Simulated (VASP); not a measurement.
# NbTe in VASP: settings compared

NbTe is run at these levels: PBEsol+D3(BJ), PBEsol, PBEsol+D4, PBE; tasks: single point.

Program: VASP 6.6.1. These are calculated values, not measurements. Logs are shortened: lines on timing, memory, paths and dates and some standing lists are left out, and cuts for length are marked.

## (1) The cell of the first run

It takes space group P-6m2 (No. 187, hexagonal). Conventional cell: a = 3.568 Å, b = 3.568 Å, c = 3.655 Å, α = 90.00°, β = 90.00°, γ = 120.00°. Te (site symmetry -6m2) has 6 Nb at 2.75 Å and 6 Te at 3.57 Å within 3.6 Å. Within 3.6 Å of Nb (site symmetry -6m2) lie 6 Te at 2.75 Å and 6 Nb at 3.57 Å.

## (2) Single point, PBEsol+D3(BJ)

INCAR

```
PREC     = Accurate       # precision mode
ENCUT    = 520            # plane-wave cutoff, eV
EDIFF    = 1E-6           # SCF threshold, eV
ISMEAR   = -1             # smearing method
SIGMA    = 0.05           # smearing width, eV
LREAL    = False          # projectors in reciprocal space
LASPH    = True           # aspherical terms in the spheres
NELM     = 80             # most SCF steps
ALGO     = Normal         # electronic algorithm
ISIF     = 2              # what is computed and relaxed
LWAVE    = False          # write WAVECAR
LCHARG   = False          # write CHGCAR
GGA      = PS             # functional
IVDW     = 12             # dispersion correction
NBANDS   = 16             # bands
```

KPOINTS

```
Automatic mesh
0
Gamma
  8 8 7
```

POSCAR

```
NbTe
1.0
    3.5684356236      0.0000000000      0.0000000000
   -1.7842178118      3.0903559018      0.0000000000
    0.0000000000      0.0000000000      3.6552653540
Te Nb
1 1
Direct
    0.6666666667      0.3333333333      0.0000000000
    0.0000000000      0.0000000000      0.5000000000
```

Potentials or basis: VASP PAW PBE potentials, release 64 (Te, Nb_sv).

Launch:

```
$ cat potpaw_PBE.64/Te/POTCAR potpaw_PBE.64/Nb_sv/POTCAR > POTCAR
$ mpirun -np 1 vasp_std > vasp.out
```

OUTCAR:

```text
PREC = Accurate
   ENCUT = 520
   EDIFF = 1E-6
   ISMEAR = -1
   LREAL = False
   LASPH = True
   NELM = 80
   ISIF = 2
   GGA = PS
   IVDW = 12
 IVDW          = 12

 ion  position               nearest neighbor table
   1  0.667  0.333  0.000-   2 2.75   2 2.75   2 2.75   2 2.75   2 2.75   2 2.75
   2  0.000  0.000  0.500-   1 2.75   1 2.75   1 2.75   1 2.75   1 2.75   1 2.75

  LATTYP: Found a hexagonal cell.
 ALAT       =     3.5684356236
 C/A-ratio  =     1.0243327159

  Lattice vectors:

 A1 = (   3.5684356236,   0.0000000000,   0.0000000000)
 A2 = (  -1.7842178118,   3.0903559018,   0.0000000000)
 A3 = (   0.0000000000,   0.0000000000,   3.6552653540)

Analysis of symmetry for initial positions (statically):
=====================================================================
 Subroutine PRICEL returns:
 Original cell was already a primitive cell.

 Routine SETGRP: Setting up the symmetry group for a
 hexagonal supercell.

 Subroutine GETGRP returns: Found 12 space group operations
 (whereof 12 operations were pure point group operations)
 out of a pool of 24 trial point group operations.

The static configuration has the point symmetry D_3h.

Analysis of symmetry for dynamics (positions and initial velocities):
=====================================================================
 Subroutine PRICEL returns:
 Original cell was already a primitive cell.

 Routine SETGRP: Setting up the symmetry group for a
 hexagonal supercell.

 Subroutine GETGRP returns: Found 12 space group operations
 (whereof 12 operations were pure point group operations)
 out of a pool of 24 trial point group operations.

The dynamic configuration has the point symmetry D_3h.

 Subroutine INISYM returns: Found 12 space group operations
 (whereof 12 operations are pure point group operations),
 and found     1 'primitive' translations

----------------------------------------------------------------------------------------

                                     Primitive cell

  volume of cell :      40.3093

  direct lattice vectors                    reciprocal lattice vectors
     3.568435624  0.000000000  0.000000000     0.280234844  0.161793663  0.000000000
    -1.784217812  3.090355902  0.000000000     0.000000000  0.323587325  0.000000000
     0.000000000  0.000000000  3.655265354     0.000000000  0.000000000  0.273577949

  length of vectors
     3.568435624  3.568435624  3.655265354     0.323587325  0.323587325  0.273577949

  position of ions in fractional coordinates (direct lattice)
     0.666666667  0.333333333  0.000000000
     0.000000000  0.000000000  0.500000000

  ion indices of the primitive-cell ions
   primitive index   ion index
                 1           1
                 2           2

----------------------------------------------------------------------------------------

 KPOINTS: Automatic mesh

Automatic generation of k-mesh.
 Grid dimensions read from file:
 generate k-points for:    8    8    7

 Generating k-lattice:

  Cartesian coordinates                     Fractional coordinates (reciprocal lattice)
     0.035029355  0.020224208  0.000000000     0.125000000  0.000000000  0.000000000
     0.000000000  0.040448416  0.000000000     0.000000000  0.125000000  0.000000000
     0.000000000  0.000000000  0.039082564     0.000000000  0.000000000  0.142857143

  Length of vectors
     0.040448416  0.040448416  0.039082564

  Shift w.r.t. Gamma in fractional coordinates (k-lattice)
     0.000000000  0.000000000  0.000000000

 Subroutine IBZKPT returns following result:
 ===========================================

 Found     40 irreducible k-points:

 Following reciprocal coordinates:
            Coordinates               Weight
  0.000000  0.000000  0.000000      1.000000
  0.125000  0.000000  0.000000      6.000000
  0.250000  0.000000  0.000000      6.000000
  0.375000 -0.000000  0.000000      6.000000
  0.500000  0.000000  0.000000      3.000000
  0.125000  0.125000  0.000000      6.000000
[... 16 lines left out ...]
  0.250000  0.000000  0.285714     12.000000
  0.375000 -0.000000  0.285714     12.000000
 [... further k-points ...]
   k-points           NKPTS =     40   k-points in BZ     NKDIM =     40   number of bands    NBANDS=     16
   number of dos      NEDOS =    301   number of ions     NIONS =      2
   total plane-waves  NPLWV =  21952
   dimension x,y,z NGX =    28 NGY =   28 NGZ =   28
   dimension x,y,z NGXF=    56 NGYF=   56 NGZF=   56
   ions per type =               1   1
   NGX,Y,Z   is equivalent  to a cutoff of  13.04, 13.04, 12.73 a.u.
   NGXF,Y,Z  is equivalent  to a cutoff of  26.09, 26.09, 25.47 a.u.
 SYSTEM =  unknown system
   PREC   = accura    normal or accurate (medium, high low for compatibility)
   ISTART =      0    job   : 0-new  1-cont  2-samecut
   ICHARG =      2    charge: 1-file 2-atom 10-const
   ISPIN  =      1    spin polarized calculation?
   LNONCOLLINEAR =      F non collinear calculations
   LSORBIT =      F    spin-orbit coupling
   LASPH  =      T    aspherical Exc in radial PAW
   ENCUT  =  520.0 eV  38.22 Ry    6.18 a.u.   6.63  6.63  6.80*2*pi/ulx,y,z
   NELM   =     80;   NELMIN=  2; NELMDL= -5     # of ELM steps
   EDIFF  = 0.1E-05   stopping-criterion for ELM
   LREAL  =      F    real-space projection
   EDIFFG = 0.1E-04   stopping-criterion for IOM
   NSW    =      0    number of steps for IOM
   IBRION =     -1    ionic relax: 0-MD 1-quasi-New 2-CG
   NFREE  =      0    steps in history (QN), initial steepest desc. (CG)
   ISIF   =      2    stress and relaxation
   ISYM   =      2    0-nonsym 1-usesym 2-fastsym
   POTIM  = 0.5000    time-step for ionic-motion
   TEBEG  =    0.0;   TEEND  =   0.0 temperature during run
   PSTRESS=    0.0 pullay stress
   NELECT =      19.0000    total number of electrons
   NUPDOWN=      -1.0000    fix difference up-down
   EMIN   =  10.00;   EMAX   =-10.00  energy-range for DOS
   EFERMI =   0.00;   METHOD = LEGACY
   ISMEAR =    -1;   SIGMA  =   0.05  broadening in eV -4-tet -1-fermi 0-gaus
   EFERMI_NEDOS =   21; number of points for ismear=-14 and -15
   IALGO  =     38    algorithm
   IMIX   =      4    mixing-type and parameters
     AMIX     =   0.40;   BMIX     =  1.00
     AMIX_MAG =   1.60;   BMIX_MAG =  1.00
  volume/ion in A,a.u.               =      20.15       136.01
  Fermi-wavevector in a.u.,A,eV,Ry     =   1.274063  2.407630 22.085477  1.623237
  Thomas-Fermi vector in A             =   2.406852
   LORBIT       =      0    0 simple, 1 ext, 2 COOP (PROOUT), +10 PAW based schemes
   GGA     = PS    functional components
   LHFCALC =     F    Hartree Fock is set to
   AEXX    =    0.0000 exact exchange contribution
   IVDW    =    12    specifies the selected vdW correction
   LEPSILON=     F    determine dielectric tensor
   LRPA    =     F    only Hartree local field effects (RPA)
 non-spin polarized calculation
  energy-cutoff  :      520.00
  volume of cell :       40.31
 maximum number of plane-waves:      1106
 NGX is ok and might be reduce to    28
   NGX = 13   NGY = 13   NGZ = 13

 number of electron      19.0000001 magnetization

 Free energy of the ion-electron system (eV)
  ---------------------------------------------------
  ext. energy  EPLUGINS =         0.00000000
  ---------------------------------------------------
  free energy    TOTEN  =       -14.87786116 eV

  energy without entropy =      -14.86946082  energy(sigma->0) =      -14.87366099

 E-fermi :  12.1644     XC(G=0): -11.8093

 val. band max:       12.1086246493   @ k =   0.1250   0.0000   0.2857
 cond. band min:      12.2320027781   @ k =   0.1250   0.0000   0.0000
 fundamental gap:      0.1233781288
 Fermi energy:        12.1643589592

 k-point     1 :       0.0000    0.0000    0.0000
  band No.  band energies     occupation
      1     -43.2244      2.00000
      2     -19.5076      2.00000
      3     -19.2494      2.00000
      4     -19.2494      2.00000
      5      -2.6651      2.00000
      6       8.7227      2.00000
[... 8 lines left out ...]
     15      18.1507      0.00000
     16      19.5604      0.00000

 k-point     2 :       0.1250    0.0000    0.0000
  band No.  band energies     occupation
      1     -43.2222      2.00000
      2     -19.5021      2.00000
      3     -19.2803      2.00000
      4     -19.2565      2.00000
      5      -2.4427      2.00000
      6       8.0483      2.00000
[... 8 lines left out ...]
     15      18.1165      0.00000
     16      20.4270      0.00000

 k-point     3 :       0.2500    0.0000    0.0000
  band No.  band energies     occupation
      1     -43.2167      2.00000
      2     -19.4891      2.00000
      3     -19.3541      2.00000
      4     -19.2738      2.00000
      5      -1.8317      2.00000
      6       6.5577      2.00000
[... 8 lines left out ...]
     15      19.4724      0.00000
     16      21.1611      0.00000

 k-point     4 :       0.3750   -0.0000    0.0000
  band No.  band energies     occupation
      1     -43.2112      2.00000
      2     -19.4760      2.00000
      3     -19.4267      2.00000
      4     -19.2910      2.00000
      5      -1.0461      2.00000
      6       5.0943      2.00000
[... 8 lines left out ...]
     15      18.8859      0.00000
     16      21.1318      0.00000

 k-point     5 :       0.5000    0.0000    0.0000
  band No.  band energies     occupation
      1     -43.2089      2.00000
      2     -19.4706      2.00000
      3     -19.4564      2.00000
      4     -19.2981      2.00000
      5      -0.6212      2.00000
      6       4.4230      2.00000
[... 8 lines left out ...]
     15      18.0072      0.00000
     16      21.4392      0.00000

 k-point     6 :       0.1250    0.1250    0.0000
  band No.  band energies     occupation
      1     -43.2183      2.00000
      2     -19.4929      2.00000
      3     -19.3293      2.00000
      4     -19.2721      2.00000
      5      -2.0247      2.00000
      6       7.0616      2.00000
[... 8 lines left out ...]
     15      18.4164      0.00000
     16      21.2612      0.00000
[... 267 lines left out ...]
 k-point    21 :       0.0000    0.0000    0.2857
  band No.  band energies     occupation
      1     -43.2203      2.00000
      2     -19.5981      2.00000
      3     -19.2420      2.00000
      4     -19.2420      2.00000
      5      -1.8592      2.00000
      6       5.6277      2.00000
[... 8 lines left out ...]
     15      20.5123      0.00000
     16      20.5123      0.00000

 k-point    22 :       0.1250    0.0000    0.2857
  band No.  band energies     occupation
      1     -43.2181      2.00000
      2     -19.5905      2.00000
      3     -19.2712      2.00000
      4     -19.2485      2.00000
      5      -1.6970      2.00000
      6       5.7781      2.00000
[... 8 lines left out ...]
     15      19.0251      0.00000
     16      20.6701      0.00000

 k-point    23 :       0.2500    0.0000    0.2857
  band No.  band energies     occupation
      1     -43.2127      2.00000
      2     -19.5723      2.00000
      3     -19.3411      2.00000
      4     -19.2641      2.00000
      5      -1.2600      2.00000
      6       6.0370      2.00000
[... 8 lines left out ...]
     15      19.5649      0.00000
     16      21.1957      0.00000

 k-point    24 :       0.3750   -0.0000    0.2857
  band No.  band energies     occupation
      1     -43.2072      2.00000
      2     -19.5538      2.00000
      3     -19.4100      2.00000
      4     -19.2797      2.00000
      5      -0.7233      2.00000
      6       5.4555      2.00000
[... 8 lines left out ...]
     15      18.7719      0.00000
     16      21.4373      0.00000

 [... further k-points ...]

------------------------ aborting loop because EDIFF is reached ----------------------------------------

 Edisp (eV)   -1.36490

 E8    (eV) :    -0.9489

  FORCE on cell =-STRESS in cart. coord.  units (eV):
  Direction    XX          YY          ZZ          XY          YZ          ZX
  --------------------------------------------------------------------------------------
  -------------------------------------------------------------------------------------
  Total      -0.02249    -0.02249    -0.03816     0.00000     0.00000    -0.00000
  in kB      -0.89378    -0.89378    -1.51684     0.00000     0.00000    -0.00000
  external pressure =       -1.10 kB  Pullay stress =        0.00 kB

 VOLUME and BASIS-vectors are now :
 -----------------------------------------------------------------------------
  energy-cutoff  :      520.00
  volume of cell :       40.31
      direct lattice vectors                 reciprocal lattice vectors
     3.568435624  0.000000000  0.000000000     0.280234844  0.161793663  0.000000000
    -1.784217812  3.090355902  0.000000000     0.000000000  0.323587325  0.000000000
     0.000000000  0.000000000  3.655265354     0.000000000  0.000000000  0.273577949

 POSITION                                       TOTAL-FORCE (eV/Angst)
 -----------------------------------------------------------------------------------
      1.78422      1.03012      0.00000         0.000000      0.000000      0.000000
      0.00000      0.00000      1.82763         0.000000     -0.000000      0.000000
 -----------------------------------------------------------------------------------
    total drift:                               -0.000000      0.000000     -0.000000

  FREE ENERGIE OF THE ION-ELECTRON SYSTEM (eV)
  ---------------------------------------------------
  free  energy   TOTEN  =       -16.2427656327 eV

  energy  without entropy=      -16.2343652990  energy(sigma->0) =      -16.23856547
```

Run time: 22 s. Hardware: 1 thread of Intel Xeon Platinum 8259CL at 2.50GHz (Skylake/Cascade Lake), shared host; peak memory 0.18 GiB.

What came out:

- Free energy: -16.2428 eV
- Pressure: -0.1 GPa
- Dispersion energy per atom: -0.682 eV

Caveat: the PAW data sets were made with another functional, which shifts forces and pressure a little; spin-orbit coupling is left out, which moves the levels of the heavy elements; pairwise dispersion overbinds metals, which lowers pressure and volume.

## (3) Single point, PBEsol+D3(BJ)

This run uses another cell than the first one, of 20.28 Å³/atom, 1.006 times its volume.

INCAR

```
PREC = Accurate ; ENCUT = 520
EDIFF = 1E-6 ; ISMEAR = -1
SIGMA = 0.05 ; LREAL = False
LASPH = True ; NELM = 100
ALGO = Normal ; ISIF = 2
LWAVE = False ; LCHARG = True
GGA = PS ; IVDW = 12
LELF = True ; LVHAR = True
NBANDS = 16
```

KPOINTS is that of step 2.

POSCAR

```
NbTe
1.0
    3.5788039464      0.0000000000      0.0000000000
   -1.7894019732      3.0993351328      0.0000000000
    0.0000000000      0.0000000000      3.6575827825
Te Nb
1 1
Direct
    0.6666666667      0.3333333333      0.0000000000
    0.0000000000      0.0000000000      0.5000000000
```

Potentials or basis: VASP PAW PBE potentials, release 64 (Te, Nb_sv).

Launch:

```
$ cat potpaw_PBE.64/Te/POTCAR potpaw_PBE.64/Nb_sv/POTCAR > POTCAR
$ mpirun -np 1 vasp_std > vasp.out
```

Wall time 25 s (1 thread of Intel Xeon Platinum 8259CL at 2.50GHz (Skylake/Cascade Lake), shared host); peak memory 0.18 GiB.

It converged, with:

| Property | Result |
| --- | --- |
| Free energy | -16.2420 eV |
| Pressure | -1.0 GPa |
| Dispersion energy per atom | -0.678 eV |

Levels at points of the mesh, in eV from the Fermi level:
```csv
k point,band 7,band 8,band 9,band 10,band 11,band 12,band 13,band 14
"(0.00, 0.00, 0.00)",-3.20,-3.20,-2.57,0.13,0.13,2.76,2.76,3.43
"(0.50, 0.00, 0.00)",-4.25,-2.99,-2.52,-0.25,1.44,1.83,3.20,4.02
```

Caveat: three body term missing; the PAW data sets were made with another functional, which shifts forces and pressure a little; spin-orbit coupling is left out, which moves the levels of the heavy elements; pairwise dispersion overbinds metals, which lowers pressure and volume.

## (4) Single point, PBEsol

This run uses another cell than the first one, of 20.96 Å³/atom, 1.040 times its volume.

INCAR

```
SYSTEM = NbTe
PREC = Accurate
ENCUT = 520
EDIFF = 1E-6
ISMEAR = -1
SIGMA = 0.05
LREAL = .FALSE.
LASPH = .TRUE.
NELM = 80
ALGO = Normal
ISIF = 2
LWAVE = .FALSE.
LCHARG = .TRUE.
GGA = PS
LELF = .TRUE.
LVHAR = .TRUE.
NBANDS = 16
```

KPOINTS

```
regular mesh
0
G
  8 8 7
  0 0 0
```

POSCAR

```
NbTe
1.0
    3.6298762571      0.0000000000      0.0000000000
   -1.8149381286      3.1435650513      0.0000000000
    0.0000000000      0.0000000000      3.6739123303
Te Nb
1 1
Direct
    0.6666666667      0.3333333333      0.0000000000
    0.0000000000      0.0000000000      0.5000000000
```

Launch:

```
$ cat potpaw_PBE.64/Te/POTCAR potpaw_PBE.64/Nb_sv/POTCAR > POTCAR
$ mpirun -np 1 vasp_std > vasp.out
```

It took 25 s on 1 thread of Intel Xeon Platinum 8259CL at 2.50GHz (Skylake/Cascade Lake), shared host; peak memory 0.17 GiB.

It converged, with:

| Property | Result |
| --- | --- |
| Free energy | -14.9043 eV |
| Pressure | -0.1 GPa |

Stress tensor (GPa, compression positive):
```
-0.06  0.00  0.00
 0.00 -0.06  0.00
 0.00  0.00 -0.14
```

Levels at points of the mesh, in eV from the Fermi level:
```tsv
k point	band 6	band 7	band 8	band 9	band 10	band 11	band 12	band 13	band 14	band 15
(0.00, 0.00, 0.00)	-3.24	-3.18	-3.18	-2.48	0.13	0.13	2.62	2.62	3.16	5.93
(0.50, 0.00, 0.00)	-7.49	-4.07	-2.84	-2.56	-0.23	1.35	1.68	3.12	3.92	5.76
```

Caveat: the PAW data sets were made with another functional, which shifts forces and pressure a little; spin-orbit coupling is left out, which moves the levels of the heavy elements.

(Part 1 of 2 ends here.)
